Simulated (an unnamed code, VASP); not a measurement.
CaO in VASP and in the unnamed code

File INCAR:

```
PREC = Accurate
ENCUT = 520
EDIFF = 1E-7
ISMEAR = 0
SIGMA = 0.05
LREAL = False
LASPH = True
NELM = 60
ALGO = Normal
ISIF = 2
LWAVE = False
LCHARG = False
GGA = PE
NBANDS = 24
```

The input KPOINTS:

```
Automatic mesh
0
Gamma
  9 9 6
```

POSCAR

```
CaO
1.0
    3.8948988471      0.0000000000      0.0000000000
   -1.9474494236      3.3730813468      0.0000000000
    0.0000000000      0.0000000000      4.6759693560
Ca O
2 2
Direct
    0.3333333333      0.6666666667      0.7500000000
    0.6666666667      0.3333333333      0.2500000000
    0.3333333333      0.6666666667      0.2500000000
    0.6666666667      0.3333333333      0.7500000000
```

Input for the unnamed code:

```yaml
crystal:
  lattice:
    - [3.8948988471, 0.0, 0.0]
    - [-1.9474494236, 3.3730813468, 0.0]
    - [0.0, 0.0, 4.675969356]
  atoms:
    - { symbol: Ca, position: [0.3333333333, 0.6666666667, 0.75] }
    - { symbol: Ca, position: [0.6666666667, 0.3333333333, 0.25] }
    - { symbol: O, position: [0.3333333333, 0.6666666667, 0.25] }
    - { symbol: O, position: [0.6666666667, 0.3333333333, 0.75] }
basis:
  ecutwfc: 520.0
kpoints:
  mp_grid: { grid: [9, 9, 6] }
hamiltonian:
  xc: pbe
scf:
  occupations: { method: gaussian, width: 0.05 }
output:
  forces: true
  stress: true
  eigenvalues: true
```

Alike in both runs: task single point; functional PBE; k mesh 9 × 9 × 6; occupations gaussian, width 0.05 eV; no spin polarisation.

|  | VASP | unnamed code |
| --- | --- | --- |
| version | VASP 6.6.1 | unnamed code |
| potentials or method | VASP PAW PBE potentials, release 64 (Ca_sv, O) | scalar-relativistic, plane waves, PAW |
| plane-wave cutoff (eV) | 520 | 520 |
| valence electrons in the cell | 32 | 32 |

VASP gave:

- gap on the k mesh at the Fermi level (eV): 3.42
- least direct gap on the mesh (eV): 3.42
- pressure (GPa): 9.2
- traceless stress, the component that is largest in VASP (GPa): 0.72

Task: What did the unnamed code give for the same quantities?

Result: gap on the k mesh at the Fermi level (eV): 3.44; least direct gap on the mesh (eV): 3.44; pressure (GPa): 8.5; traceless stress, the component that is largest in VASP (GPa): 0.69.

With one functional, cell and mesh, what is left measures potentials, basis and numerics.

Run times:

|  | VASP | unnamed code |
| --- | --- | --- |
| wall time | not given | 7.6 s |
| run on | 1 core | 1 thread |
| processor | Intel Xeon 8259CL | Arm Neoverse N1 |
| launch command | `mpirun -np 1 vasp_std > vasp.out` | `dft run input.yaml --threads 1 --pin off --max-ram 2048MiB --backend cpu --events-out ev --progress --plain --runs-dir out` |

Each run was timed once on a shared host, so it is rough. A run may also have computed things that aren't shown. The unnamed code was a development build. These times show the scale of the cost.
